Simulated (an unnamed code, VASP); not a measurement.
Two plane-wave programs on SiC

INCAR

```
SYSTEM = SiC
PREC = Accurate
ENCUT = 520
EDIFF = 1E-6
ISMEAR = 0
SIGMA = 0.02
LREAL = .False.
LASPH = .True.
NELM = 80
ALGO = Normal
ISIF = 2
LWAVE = .False.
LCHARG = .False.
GGA = PE
IBRION = 2
NSW = 60
EDIFFG = -0.008
```

Contents of KPOINTS:

```
regular mesh
0
Gamma
  10 10 6
  0 0 0
```

File POSCAR:

```
SiC
1.0
    2.1898629696      2.1898629696      0.0000000000
   -2.1898629696      2.1898629696      0.0000000000
    0.1858160347      0.1858160347      4.3797259393
Si C
2 2
Direct
    0.5026260681      0.0000000000      0.7498000753
    0.0026260681      0.5000000000      0.2498000753
   -0.0026260681      0.0000000000      0.0001999247
    0.4973739319      0.5000000000      0.5001999247
```

Input for the unnamed code:

```yaml
crystal:
  lattice:
    - [2.1898629696, 2.1898629696, 0.0]
    - [-2.1898629696, 2.1898629696, 0.0]
    - [0.1858160347, 0.1858160347, 4.3797259393]
  atoms:
    - { symbol: Si, position: [0.5026260681, 0.0, 0.7498000753] }
    - { symbol: Si, position: [0.0026260681, 0.5, 0.2498000753] }
    - { symbol: C, position: [-0.0026260681, 0.0, 0.0001999247] }
    - { symbol: C, position: [0.4973739319, 0.5, 0.5001999247] }
basis:
  ecutwfc: 420
kpoints:
  mp_grid: { grid: [10, 10, 6] }
hamiltonian:
  xc: pbe
scf:
  occupations: { method: gaussian, width: 0.02 }
output:
  forces: true
  stress: true
  eigenvalues: true
relax:
  adjacent_minimum: "off"
  f_tol: 0.008
  max_steps: 40
```

Change from the starting cell: shear of c along a, cell held, atoms relaxed: +6.0 %.

Alike in both runs: task relaxation of the atoms; functional PBE; k mesh 10 × 10 × 6; occupations gaussian, width 0.02 eV; no spin polarisation.

|  | VASP | unnamed code |
| --- | --- | --- |
| version | VASP 6.6.1 | unnamed code |
| potentials or method | VASP PAW PBE potentials, release 64 (Si, C) | scalar-relativistic, plane waves, PAW |
| plane-wave cutoff (eV) | 520 | 420 |
| valence electrons in the cell | 16 | 16 |

|  | VASP | unnamed code | unnamed code less VASP |
| --- | --- | --- | --- |
| gap on the k mesh at the Fermi level, each at its own relaxed structure (eV) | 0.99 | 1.00 | +0.005 |

The unnamed code's warnings: stress scf threshold loose.

Time and hardware:

|  | unnamed code | VASP |
| --- | --- | --- |
| wall time | 67 s | not given |
| run on | 1 thread | 1 core |
| processor | not recorded | Intel Xeon Platinum 8488C (Sapphire Rapids) |
| launch command | `dft run input.yaml --threads 1 --pin off --max-ram 1331MiB --backend cpu --events-out ev --progress --plain --runs-dir out` | `mpirun -np 1 vasp_std > vasp.out` |

Each time is that of a single run on a shared host, so it is rough. The unnamed code's time covers its whole relaxation, of 4 steps. The unnamed code was a development build. These times show the scale of the cost.
